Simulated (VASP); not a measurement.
Write the native input for VASP 6.6.1 that does the following.

```yaml
Task: single point
Functional: HSE06
Potentials_or_basis: VASP PAW PBE potentials, release 64 (P, Al, Sb)
Cutoff: 520 eV
k_mesh: 4 × 4 × 2
Occupations: gaussian, width 0.01 eV
Spin: no spin polarisation
Dipole_correction: no
Grid_for_exact_exchange_PRECFOCK: Fast
Further_INCAR_settings: ALGO = Normal; EDIFF = 1e-07; NBANDS = 26
Share_of_exact_exchange: 0.25
Screening_parameter: 0.2079 1/Å
```

Al4SbP3:

```xyz
8
Lattice="3.9970 0.0000 0.0000 0.0000 3.9970 0.0000 0.0000 0.0000 11.2828" Properties=species:S:1:pos:R:3 pbc="T T T"
P     0.0000    0.0000    2.6517
P     1.9985    1.9985    0.0000
P     0.0000    0.0000    8.6311
Al    0.0000    1.9985    1.3242
Al    1.9985    0.0000    9.9586
Al    0.0000    1.9985    7.3005
Al    1.9985    0.0000    3.9823
Sb    1.9985    1.9985    5.6414
```

These files were run (other wordings do the same):

POSCAR

```
Al4SbP3
1.0
    3.9969990129      0.0000000000      0.0000000000
    0.0000000000      3.9969990129      0.0000000000
    0.0000000000      0.0000000000     11.2827857269
P Al Sb
3 4 1
Direct
    0.0000000000      0.0000000000      0.2350240479
    0.5000000000      0.5000000000      0.0000000000
    0.0000000000      0.0000000000      0.7649759521
    0.0000000000      0.5000000000      0.1173674909
    0.5000000000      0.0000000000      0.8826325091
    0.0000000000      0.5000000000      0.6470439388
    0.5000000000      0.0000000000      0.3529560612
    0.5000000000      0.5000000000      0.5000000000
```

INCAR.step1

```
SYSTEM = Al4SbP3
PREC = Accurate ; ENCUT = 520
EDIFF = 1E-5 ; ISMEAR = 0
SIGMA = 0.01 ; LREAL = .FALSE.
LASPH = .TRUE. ; NELM = 80
ALGO = Normal ; ISIF = 2
LWAVE = .TRUE. ; LCHARG = .FALSE.
GGA = PE ; NBANDS = 26
```

INCAR.step2

```
SYSTEM = Al4SbP3
PREC = Accurate ; ENCUT = 520
EDIFF = 1E-7 ; ISMEAR = 0
SIGMA = 0.01 ; LREAL = .FALSE.
LASPH = .TRUE. ; NELM = 80
ALGO = Normal ; ISIF = 2
LWAVE = .FALSE. ; LCHARG = .FALSE.
GGA = PE ; LHFCALC = .TRUE.
HFSCREEN = 0.2079 ; PRECFOCK = Fast
ISTART = 1 ; NBANDS = 26
```

KPOINTS

```
Automatic mesh
0
G
  4 4 2
  0 0 0
```

Potentials or basis: VASP PAW PBE potentials, release 64 (P, Al, Sb).

Command:

```bash
$ cat potpaw_PBE.64/P/POTCAR potpaw_PBE.64/Al/POTCAR potpaw_PBE.64/Sb/POTCAR > POTCAR
$ cp INCAR.step1 INCAR
$ mpirun -np 1 vasp_std > vasp.out
$ cp INCAR.step2 INCAR
$ mpirun -np 1 vasp_std > vasp.out
```

It gave:

* Pressure: -0.4 GPa
* Largest force: 0.057 eV/Å
* Band gap on the k mesh: 1.33 eV (least direct gap 1.54 eV)

Caveat: the PAW data sets were made with another functional, which shifts forces and pressure a little; spin-orbit coupling is left out, which moves the levels of the heavy elements.

Run time: 16 min on 1 thread of AMD EPYC 9R45 96-Core Processor (Zen 5) (shared host), peak memory 0.38 GiB.
